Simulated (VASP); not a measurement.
Write the native input for VASP 6.6.1 that does the following.

```yaml
Task: electric field gradients
Functional: PBEsol
Potentials_or_basis: VASP PAW PBE potentials, release 64 (Li_sv)
Cutoff: 650 eV
k_mesh: 15 × 15 × 15
Occupations: fermi-dirac, width 0.08 eV
Spin: no spin polarisation
Dipole_correction: no
Further_INCAR_settings: ALGO = Normal; EDIFF = 1e-08; NBANDS = 8
```

The structure of Li lies in POSCAR:

```
Li
1.0
   -1.7850000000      1.7850000000      1.7500000000
    1.7850000000     -1.7850000000      1.7500000000
    1.7850000000      1.7850000000     -1.7500000000
Li
1
Direct
    0.0000000000      0.0000000000      0.0000000000
```

This cell differs from its parent crystal: equal xx and yy strain of +2 %.

These files were run (other wordings do the same):

INCAR

```
ALGO     = Normal         # electronic algorithm
EDIFF    = 1E-8           # SCF threshold, eV
ENCUT    = 650            # plane-wave cutoff, eV
GGA      = PS             # functional
GGA_COMPAT= False        
ISIF     = 2              # what is computed and relaxed
ISMEAR   = -1             # smearing method
LASPH    = True           # aspherical terms in the spheres
LCHARG   = False          # write CHGCAR
LEFG     = True         
LREAL    = False          # projectors in reciprocal space
LWAVE    = False          # write WAVECAR
NBANDS   = 8              # bands
NELM     = 120            # most SCF steps
PREC     = Accurate       # precision mode
SIGMA    = 0.08           # smearing width, eV
```

KPOINTS

```
k-points
0
Gamma
  15 15 15
```

Potentials or basis: VASP PAW PBE potentials, release 64 (Li_sv).

Launch:

```console
$ cat potpaw_PBE.64/Li_sv/POTCAR > POTCAR
$ mpirun -np 1 vasp_std > vasp.out
```

It gave:

The pressure is -1.3 GPa. The band gap on the k mesh is zero (an odd number of electrons rules out a gap without spin polarisation) and the largest electric field gradient by atom is under 0.05 V/Å² on every atom.

Caveat: the cell differs from its parent crystal (equal xx and yy strain of +2 %); the PAW data sets were made with another functional, which shifts forces and pressure a little.

Wall time 83 s on 1 thread of Intel Xeon 8481C, with other jobs on the host, peak memory 0.19 GiB.
